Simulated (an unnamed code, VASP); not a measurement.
**Two plane-wave programs on BaZrO3**

```xyz
5
Lattice="4.1913 0.0000 0.0000 0.0000 4.1913 0.0000 0.0000 0.0000 4.1913" Properties=species:S:1:pos:R:3 pbc="T T T"
Ba    0.0000    0.0000    0.0000
Zr    2.0957    2.0957    2.0957
O     0.0000    2.0957    2.0957
O     2.0957    0.0000    2.0957
O     2.0957    2.0957    0.0000
```

Alike in both runs: task single point; functional HSE06; k mesh 4 × 4 × 4; no spin polarisation.

|  | VASP | unnamed code |
| --- | --- | --- |
| version | VASP 6.6.1 | unnamed code |
| potentials or method | VASP PAW PBE potentials, release 64 (Ba_sv, Zr_sv, O) | scalar-relativistic, plane waves, PAW |
| plane-wave cutoff (eV) | 520 | 420 |
| occupations | gaussian, width 0.01 eV | fixed |
| valence electrons in the cell | 40 | 40 |

|  | VASP | unnamed code | unnamed code less VASP |
| --- | --- | --- | --- |
| gap on the k mesh at the Fermi level (eV) | 4.67 | 4.71 | +0.045 |
| least direct gap on the mesh (eV) | 4.96 | 4.98 | +0.023 |
| pressure (GPa) | 1.1 | 0.1 | -1.04 |

The unnamed code's warnings: stress exchange threshold loose, stress scf threshold loose.

Neither program's run includes spin-orbit coupling.

Time and hardware:

- unnamed code: 94 s of wall time on 2 threads of an Arm Neoverse N1, started by `dft run input.yaml --threads 2 --pin off --max-ram 5120MiB --backend cpu --events-out ev --progress --plain --runs-dir out`.

Each time is that of a single run on a host shared with other jobs, which can slow it. A run may also have computed things that aren't shown. The unnamed code was a development build. These times show the scale of the cost.
